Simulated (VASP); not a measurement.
# CmSi2 (Fm-3m) in VASP: further runs, part 2 of 2

VASP 6.6.1. The steps go on from the part before.

### Step 3. Single point, PBE+U, collinear spin

This run uses another cell than the first one, of 24.77 Å³/atom.

File INCAR:

```
SYSTEM = CmSi2
PREC = Accurate ; ENCUT = 520
EDIFF = 1E-7 ; ISMEAR = 0
SIGMA = 0.05 ; LREAL = .FALSE.
LASPH = .TRUE. ; NELM = 150
ALGO = Normal ; ISIF = 2
LWAVE = .FALSE. ; LCHARG = .TRUE.
ISPIN = 2 ; MAGMOM = 7.44 0 0
LORBIT = 11 ; LMAXMIX = 6
LDAU = .TRUE. ; LDAUTYPE = 2
LDAUL = 3 -1 ; LDAUU = 4 0
LDAUJ = 0 0 ; LDAUPRINT = 1
GGA = PE ; LELF = .TRUE.
LVHAR = .TRUE. ; NBANDS = 24
```

File KPOINTS:

```
Automatic mesh
0
G
  8 8 8
  0 0 0
```

File POSCAR:

```
CmSi2
1.0
    0.0000000000      3.3368031850      3.3368031850
    3.3368031850      0.0000000000      3.3368031850
    3.3368031850      3.3368031850      0.0000000000
Cm Si
1 2
Direct
    0.0000000000      0.0000000000      0.0000000000
    0.2500000000      0.2500000000      0.2500000000
    0.7500000000      0.7500000000      0.7500000000
```

Potentials or basis: VASP PAW PBE potentials, release 64 (Cm, Si).

Launch:

```bash
$ cat potpaw_PBE.64/Cm/POTCAR potpaw_PBE.64/Si/POTCAR > POTCAR
$ mpirun -np 1 vasp_std > vasp.out
```

OUTCAR:

```text
SYSTEM = CmSi2
   PREC = Accurate
   ENCUT = 520
   EDIFF = 1E-7
   ISMEAR = 0
   LREAL = .FALSE.
   LASPH = .TRUE.
   NELM = 150
   ISIF = 2
   ISPIN = 2
   LORBIT = 11
   GGA = PE

 ion  position               nearest neighbor table
   1  0.000  0.000  0.000-   3 2.89   3 2.89   3 2.89   2 2.89   2 2.89   2 2.89   3 2.89   2 2.89

   2  0.250  0.250  0.250-   1 2.89   1 2.89   1 2.89   1 2.89
   3  0.750  0.750  0.750-   1 2.89   1 2.89   1 2.89   1 2.89

  LATTYP: Found a face centered cubic cell.
 ALAT       =     6.6736063700

  Lattice vectors:

 A1 = (   0.0000000000,   3.3368031850,   3.3368031850)
 A2 = (   3.3368031850,   0.0000000000,   3.3368031850)
 A3 = (   3.3368031850,   3.3368031850,   0.0000000000)

Analysis of symmetry for initial positions (statically):
=====================================================================
 Subroutine PRICEL returns:
 Original cell was already a primitive cell.

 Routine SETGRP: Setting up the symmetry group for a
 face centered cubic supercell.

 Subroutine GETGRP returns: Found 48 space group operations
 (whereof 48 operations were pure point group operations)
 out of a pool of 48 trial point group operations.

The static configuration has the point symmetry O_h .

Analysis of symmetry for dynamics (positions and initial velocities):
=====================================================================
 Subroutine PRICEL returns:
 Original cell was already a primitive cell.

 Routine SETGRP: Setting up the symmetry group for a
 face centered cubic supercell.

 Subroutine GETGRP returns: Found 48 space group operations
 (whereof 48 operations were pure point group operations)
 out of a pool of 48 trial point group operations.
[... 197 lines left out ...]
  o =  0.9885  v =  0.6124 -0.0000 -0.7906  0.0000 -0.0000 -0.0000 -0.0000  0.0000  0.0000  0.0000  0.0000  0.0000  0.0000  0.0000      0.0000  0.0000  0.0000  0.0000  0.0000  0.0000  0.0000  0.0000  0.0000  0.0000  0.0000  0.0000  0.0000  0.0000
  o =  0.9885  v =  0.0000  0.0000 -0.0000 -0.0000  0.7097 -0.4405  0.5498  0.0000  0.0000  0.0000  0.0000  0.0000  0.0000  0.0000      0.0000  0.0000  0.0000  0.0000  0.0000  0.0000  0.0000  0.0000  0.0000  0.0000  0.0000  0.0000  0.0000  0.0000

 number of electron      26.0000000 magnetization       7.0902785

 Free energy of the ion-electron system (eV)
  ---------------------------------------------------
  ext. energy  EPLUGINS =         0.00000000
  ---------------------------------------------------
  free energy    TOTEN  =       -27.27102299 eV

  energy without entropy =      -27.26846813  energy(sigma->0) =      -27.26974556

 E-fermi :   6.7433     XC(G=0):  -9.8945

 val. band max:        6.7375850039   @ k =   0.3750   0.0000   0.0000
 cond. band min:       6.7527528350   @ k =   0.1250   0.1250   0.0000
 fundamental gap:      0.0151678311
 Fermi energy:         6.7433119543

 spin component 1

 k-point     1 :       0.0000    0.0000    0.0000
  band No.  band energies     occupation
      1     -45.2000      1.00000
      2     -15.0314      1.00000
      3     -15.0314      1.00000
      4     -15.0314      1.00000
      5      -2.9057      1.00000
      6       1.0089      1.00000
[... 1289 lines left out ...]
     23      14.0846      0.00000
     24      14.1712      0.00000

 [... further k-points ...]
[... 5 lines left out ...]
  --------------------------------------------------------------------------------------
  -------------------------------------------------------------------------------------
  Total        0.0142096      0.0142096      0.0142096     -0.0000000     -0.0000000      0.0000000
  in kB        0.3063869      0.3063869      0.3063869     -0.0000000     -0.0000000      0.0000000
  external PRESSURE =       0.3063869 kB  Pullay stress =       0.0000000 kB

 VOLUME and BASIS-vectors are now :
 -----------------------------------------------------------------------------
  energy-cutoff  :      520.00
  volume of cell :       74.31
      direct lattice vectors                 reciprocal lattice vectors
     0.000000000  3.336803185  3.336803185    -0.149844019  0.149844019  0.149844019
     3.336803185  0.000000000  3.336803185     0.149844019 -0.149844019  0.149844019
     3.336803185  3.336803185  0.000000000     0.149844019  0.149844019 -0.149844019

 POSITION                                       TOTAL-FORCE (eV/Angst)
 -----------------------------------------------------------------------------------
      0.00000      0.00000      0.00000        -0.000000      0.000000     -0.000000
      1.66840      1.66840      1.66840         0.000000     -0.000000     -0.000000
      5.00520      5.00520      5.00520         0.000000      0.000000      0.000000
 -----------------------------------------------------------------------------------
    total drift:                               -0.000000      0.000000      0.000000

  FREE ENERGIE OF THE ION-ELECTRON SYSTEM (eV)
  ---------------------------------------------------
  free  energy   TOTEN  =       -27.2710229868 eV

  energy  without entropy=      -27.2684681296  energy(sigma->0) =      -27.26974556

 total charge

# of ion       s       p       d       f       tot
--------------------------------------------------
    1        2.206   6.234   0.943   6.956  16.339
    2        0.850   0.745   0.000   0.000   1.594
    3        0.850   0.745   0.000   0.000   1.594
--------------------------------------------------
tot          3.905   7.724   0.943   6.956  19.527

 magnetization (x)

# of ion       s       p       d       f       tot
--------------------------------------------------
    1        0.037  -0.081   0.182   6.783   6.922
    2       -0.013  -0.008   0.000   0.000  -0.022
    3       -0.013  -0.008   0.000   0.000  -0.022
--------------------------------------------------
tot          0.010  -0.097   0.182   6.783   6.878
```

Wall time 2.9 min (1 thread of Intel Xeon Platinum 8559C (Emerald Rapids), shared host); peak memory 0.3 GiB.

What came out:

```
Free energy                                           : -27.2710 eV
Pressure                                              : 0.0 GPa
Net moment                                            : 7.09 μB per cell
Site moments                                          : Cm +6.92; Si -0.02 μB
Valence electrons inside the program's atomic spheres : Cm 16.34; Si 1.59
```

Levels at points of the mesh, in eV from the Fermi level:
Spin up:
```tsv
k point	band 14	band 15	band 16	band 17	band 18	band 19
(0.00, 0.00, 0.00)	-2.98	-2.98	-2.95	1.18	1.18	2.88
(0.50, 0.00, 0.00)	-2.26	-2.26	-0.98	0.54	0.59	0.59
(0.50, 0.50, 0.00)	-4.51	-1.32	-1.32	0.55	0.55	0.66
```
Spin down:
```tsv
k point	band 6	band 7	band 8	band 9	band 10	band 11	band 12	band 13
(0.00, 0.00, 0.00)	-4.45	-2.63	-2.63	-2.63	1.61	1.61	1.61	1.99
(0.50, 0.00, 0.00)	-6.49	-1.90	-1.90	-0.51	-0.17	0.18	0.18	2.63
(0.50, 0.50, 0.00)	-6.69	-4.28	-1.42	-1.42	1.24	1.24	1.37	2.04
```

Eigenvalues of the final occupation matrices:
```
    site  spin  trace                         eigenvalues
site 1 f     1   6.89  0.97 0.98 0.98 0.98 0.99 0.99 0.99
site 1 f     2   0.09  0.01 0.01 0.01 0.02 0.02 0.02 0.02
```

Caveat: the magnetic or orbital state may not be the lowest; spin-orbit coupling is left out, which moves the levels of the heavy elements; the U is typed as a test and isn't derived for this compound.

### Step 4. Single point, PBE+U, collinear spin

This run uses another cell than the first one, of 24.67 Å³/atom.

File INCAR:

```
SYSTEM = CmSi2
PREC     = Accurate       ! precision mode
ENCUT    = 520            ! plane-wave cutoff, eV
EDIFF    = 1E-7           ! SCF threshold, eV
ISMEAR   = 0              ! smearing method
SIGMA    = 0.05           ! smearing width, eV
LREAL    = .False.        ! projectors in reciprocal space
LASPH    = .True.         ! aspherical terms in the spheres
NELM     = 150            ! most SCF steps
ALGO     = Fast           ! electronic algorithm
ISIF     = 2              ! what is computed and relaxed
LWAVE    = .False.        ! write WAVECAR
LCHARG   = .True.         ! write CHGCAR
ISPIN    = 2              ! spin polarisation
MAGMOM   = 7 0 0          ! initial moments
LORBIT   = 11             ! projections on sites
LMAXMIX  = 6              ! l up to which the mixer works
LDAU     = .True.         ! DFT+U
LDAUTYPE = 2            
LDAUL    = 3 -1           ! shell
LDAUU    = 4 0            ! U, eV
LDAUJ    = 0 0          
LDAUPRINT= 1            
GGA      = PE             ! functional
LELF     = .True.         ! ELF
LVHAR    = .True.       
NBANDS   = 24             ! bands
```

File KPOINTS:

```
Automatic mesh
0
Gamma
  6 6 6
  0 0 0
```

File POSCAR:

```
CmSi2
1.0
    0.0000000000      3.3323659415      3.3323659415
    3.3323659415      0.0000000000      3.3323659415
    3.3323659415      3.3323659415      0.0000000000
Cm Si
1 2
Direct
    0.0000000000      0.0000000000      0.0000000000
    0.2500000000      0.2500000000      0.2500000000
    0.7500000000      0.7500000000      0.7500000000
```

Launch:

```bash
$ cat potpaw_PBE.64/Cm/POTCAR potpaw_PBE.64/Si/POTCAR > POTCAR
$ mpirun -np 1 vasp_std > vasp.out
```

Run time: 1.7 min. Hardware: 1 thread of Intel Xeon Platinum 8559C (Emerald Rapids), shared host; peak memory 0.28 GiB.

It converged, with:

- Free energy: -27.2681 eV
- Pressure: 0.1 GPa
- Net moment: 7.03 μB per cell
- Site moments: Cm +6.91; Si -0.03 μB
- Valence electrons inside the program's atomic spheres: Cm 16.35; Si 1.60

Levels at points of the mesh, in eV from the Fermi level:
Spin up:
```csv
k point,band 14,band 15,band 16,band 17,band 18,band 19
"(0.00, 0.00, 0.00)",-3.06,-3.06,-3.00,1.10,1.10,2.82
"(0.50, 0.00, 0.00)",-2.35,-2.35,-1.05,0.48,0.53,0.53
"(0.50, 0.50, 0.00)",-4.58,-1.39,-1.39,0.48,0.48,0.58
```
Spin down:
```csv
k point,band 6,band 7,band 8,band 9,band 10,band 11,band 12,band 13
"(0.00, 0.00, 0.00)",-4.53,-2.73,-2.73,-2.73,1.53,1.53,1.53,1.90
"(0.50, 0.00, 0.00)",-6.58,-2.00,-2.00,-0.59,-0.26,0.10,0.10,2.54
"(0.50, 0.50, 0.00)",-6.78,-4.38,-1.50,-1.50,1.15,1.15,1.29,1.95
```

Eigenvalues of the final occupation matrices:
```csv
site,spin,trace,eigenvalues
site 1 f,1,6.88,0.97 0.98 0.98 0.98 0.99 0.99 0.99
site 1 f,2,0.09,0.01 0.01 0.01 0.01 0.01 0.01 0.03
```

Caveat: the magnetic or orbital state may not be the lowest; spin-orbit coupling is left out, which moves the levels of the heavy elements; the U is typed as a test and isn't derived for this compound.

### Step 5. Single point, PBE+U, collinear spin (25.36 Å³/atom)

This run uses another cell than the first one, of 25.36 Å³/atom.

File INCAR:

```
  PREC = Accurate
  ENCUT = 520
  EDIFF = 1E-6
  ISMEAR = 0
  SIGMA = 0.05
  LREAL = False
  LASPH = True
  NELM = 150
  ALGO = Normal
  ISIF = 2
  LWAVE = False
  LCHARG = True
  ISPIN = 2
  MAGMOM = 7.48 -0.02 -0.02
  LORBIT = 11
  LMAXMIX = 6
  LDAU = True
  LDAUTYPE = 2
  LDAUL = 3 -1
  LDAUU = 4 0
  LDAUJ = 0 0
  LDAUPRINT = 1
  GGA = PE
  LELF = True
  LVHAR = True
  NBANDS = 24
```

File KPOINTS:

```
Automatic mesh
0
Gamma
  8 8 8
```

File POSCAR:

```
CmSi2
1.0
    0.0000000000      3.3633744411      3.3633744411
    3.3633744411      0.0000000000      3.3633744411
    3.3633744411      3.3633744411      0.0000000000
Cm Si
1 2
Direct
    0.0000000000      0.0000000000      0.0000000000
    0.2500000000      0.2500000000      0.2500000000
    0.7500000000      0.7500000000      0.7500000000
```

Launch:

```bash
$ cat potpaw_PBE.64/Cm/POTCAR potpaw_PBE.64/Si/POTCAR > POTCAR
$ mpirun -np 1 vasp_std > vasp.out
```

It took 2.9 min on 1 thread of Intel Xeon Platinum 8559C (Emerald Rapids), shared host; peak memory 0.31 GiB.

Results (log left out):

```yaml
Free_energy: -27.2655 eV
Pressure: -1.1 GPa
Net_moment: 7.07 μB per cell
Site_moments: Cm +6.92; Si -0.02 μB
Valence_electrons_inside_the_program's_atomic_spheres: Cm 16.30; Si 1.59
```

Levels at points of the mesh, in eV from the Fermi level:
Spin up:
| k point | band 12 | band 13 | band 14 | band 15 | band 16 | band 17 | band 18 | band 19 | band 20 | band 21 |
| --- | --- | --- | --- | --- | --- | --- | --- | --- | --- | --- |
| (0.00, 0.00, 0.00) | -4.70 | -3.06 | -2.90 | -2.90 | -2.90 | 1.21 | 1.21 | 2.81 | 2.81 | 2.81 |
| (0.50, 0.00, 0.00) | -4.69 | -4.66 | -2.19 | -2.19 | -1.01 | 0.50 | 0.55 | 0.55 | 2.08 | 2.08 |
| (0.50, 0.50, 0.00) | -4.71 | -4.56 | -4.47 | -1.33 | -1.33 | 0.55 | 0.55 | 0.67 | 2.97 | 4.41 |
Spin down:
| k point | band 6 | band 7 | band 8 | band 9 | band 10 | band 11 | band 12 | band 13 |
| --- | --- | --- | --- | --- | --- | --- | --- | --- |
| (0.00, 0.00, 0.00) | -4.51 | -2.57 | -2.57 | -2.57 | 1.60 | 1.60 | 1.60 | 2.01 |
| (0.50, 0.00, 0.00) | -6.51 | -1.84 | -1.84 | -0.55 | -0.17 | 0.17 | 0.17 | 2.62 |
| (0.50, 0.50, 0.00) | -6.66 | -4.20 | -1.42 | -1.42 | 1.22 | 1.22 | 1.37 | 2.03 |

Eigenvalues of the final occupation matrices:
| site | spin | trace | eigenvalues |
| --- | --- | --- | --- |
| site 1 f | 1 | 6.89 | 0.97 0.98 0.98 0.98 0.99 0.99 0.99 |
| site 1 f | 2 | 0.08 | 0.01 0.01 0.01 0.01 0.01 0.01 0.02 |

Caveat: the magnetic or orbital state may not be the lowest; spin-orbit coupling is left out, which moves the levels of the heavy elements; the U is typed as a test and isn't derived for this compound.

### Step 6. Overview

| cell | k mesh | k mesh for the DOS | occupations for the DOS | gap on the mesh (eV) | pressure (GPa) | moment (μB) |
| --- | --- | --- | --- | --- | --- | --- |
| a = 4.725 Å, angles 60.0°, 3 atoms | 8 × 8 × 8 | 12 × 12 × 12 | tetrahedron | - | - | 7.09 |
| a = 4.719 Å, angles 60.0°, 3 atoms | 8 × 8 × 8 | - | - | none | 0.0 | 7.09 |
| a = 4.713 Å, angles 60.0°, 3 atoms | 6 × 6 × 6 | - | - | none | 0.1 | 7.03 |
| a = 4.757 Å, angles 60.0°, 3 atoms | 8 × 8 × 8 | - | - | none | -1.1 | 7.07 |

Alike in all rows: task single point; level PBE+U; potentials or basis VASP PAW PBE potentials, release 64 (Cm, Si); spin collinear; Cm f U = 4.0 eV; cutoff (eV) 520; smearing gaussian 0.05 eV.

Caveats: the magnetic or orbital state may not be the lowest; spin-orbit coupling is left out, which moves the levels of the heavy elements; the U is typed as a test and isn't derived for this compound.

Absolute energies hang on the potentials; compare differences alone.

The gap in the log of VASP goes by the Fermi energy; the results here count the filled bands.